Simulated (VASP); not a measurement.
Here is a VASP 6.6.1 calculation.

File POSCAR:

```
Cr
1.0
   -1.4149597590      1.4149597590      1.4149597590
    1.4149597590     -1.4149597590      1.4149597590
    1.4149597590      1.4149597590     -1.4149597590
Cr
1
Direct
    0.0000000000      0.0000000000      0.0000000000
```

The input INCAR.step1:

```
SYSTEM = Cr
PREC = Accurate ; ENCUT = 550
ISMEAR = -1 ; SIGMA = 0.1
LREAL = .False. ; LASPH = .True.
NELM = 120 ; NBANDS = 12
GGA = PE ; ALGO = Normal
EDIFF = 1E-5 ; LWAVE = .True.
LCHARG = .False. ; GGA_COMPAT = .False.
```

INCAR.step2

```
SYSTEM = Cr
PREC = Accurate ; ENCUT = 550
EDIFF = 1E-6 ; ISMEAR = -1
SIGMA = 0.1 ; LREAL = .False.
LASPH = .True. ; NELM = 120
ALGO = Normal ; ISIF = 2
LWAVE = .False. ; LCHARG = .False.
METAGGA = R2SCAN ; LMIXTAU = .True.
NBANDS = 12 ; ISTART = 1
GGA_COMPAT = .False.
```

The input KPOINTS:

```
regular mesh
0
Gamma
  16 16 16
  0 0 0
```

Potentials or basis: VASP PAW PBE potentials, release 64 (Cr_pv).

Run with:

```sh
$ cat potpaw_PBE.64/Cr_pv/POTCAR > POTCAR
$ cp INCAR.step1 INCAR
$ mpirun -np 1 vasp_std > vasp.out
$ cp INCAR.step2 INCAR
$ mpirun -np 1 vasp_std > vasp.out
```

Task: Estimate the band gap on the k mesh.

Result: Zero (band 6 reaches 13.76 eV, above the bottom of band 7 at 10.21 eV).

Task: Estimate the pressure.

Result: 0.5 GPa.

Caveat: the PAW data sets were made with another functional, which shifts forces and pressure a little; the run has no spin polarisation. Spin polarisation is off, so any magnetic state and its effect on volume and gap are missing.

Cost: the r2SCAN single point behind this took 33 s on one MPI rank of Intel Xeon 6975P-C (Granite Rapids). The host was shared with other jobs.
